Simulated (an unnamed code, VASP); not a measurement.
# Two plane-wave programs on Bi2Te3

```xyz
5
Lattice="2.1930 1.2661 10.1657 -2.1930 1.2661 10.1657 0.0000 -2.5323 10.1657" Properties=species:S:1:pos:R:3 pbc="T T T"
Bi    0.0000    0.0000   18.2982
Bi    0.0000    0.0000   12.1988
Te    0.0000    0.0000   24.1079
Te    0.0000    0.0000    6.3891
Te    0.0000    0.0000    0.0000
```

Alike in both runs: functional revPBE; k mesh 7 × 7 × 7; occupations fermi-dirac, width 0.05 eV; no spin polarisation.

```csv
,VASP,unnamed code
version,VASP 6.6.1,unnamed code
potentials or method,"VASP PAW PBE potentials, release 64 (Bi_d, Te)",unnamed-code PAW
plane-wave cutoff (eV),520,420
valence electrons in the cell,48,78
task,single point,band structure
```

```tsv
	VASP	unnamed code	unnamed code less VASP
gap on the k mesh at the Fermi level (eV)	0.32	0.33	+0.011
least direct gap on the mesh (eV)	0.32	0.33	+0.011
pressure (GPa)	2.9	2.9	+0.03
traceless stress, the component that is largest in VASP (GPa)	-0.08	-0.09	-0.003
rms of the force components (eV/Å)	0.013	0.018	+0.0052
```

VASP's potentials were made for PBE, not for revPBE. Atom by atom the forces differ by 0.005 eV/Å (rms over components). The functional is the same, so the differences come from potentials, cutoffs and numerics. VASP's potentials hold 48 valence electrons a cell and the unnamed code's 78, so a difference there can come from the potentials and not from the codes.

Neither program's run includes spin-orbit coupling.

Run times:

|  | VASP | unnamed code |
| --- | --- | --- |
| wall time | not given | 75 s |
| run on | 1 core | 2 threads |
| processor | Intel Xeon 8259CL | Intel Xeon at 2.5 GHz (Skylake/Cascade Lake) |
| launch command | `mpirun -np 1 vasp_std > vasp.out` | `dft run input.yaml --threads 2 --pin off --max-ram 5632MiB --backend cpu --events-out ev --progress --plain --runs-dir out` |

Each time is that of a single run on a host shared with other jobs, which can slow it. A time includes anything else that the run computed. The unnamed code was a development build. These times show the scale of the cost.
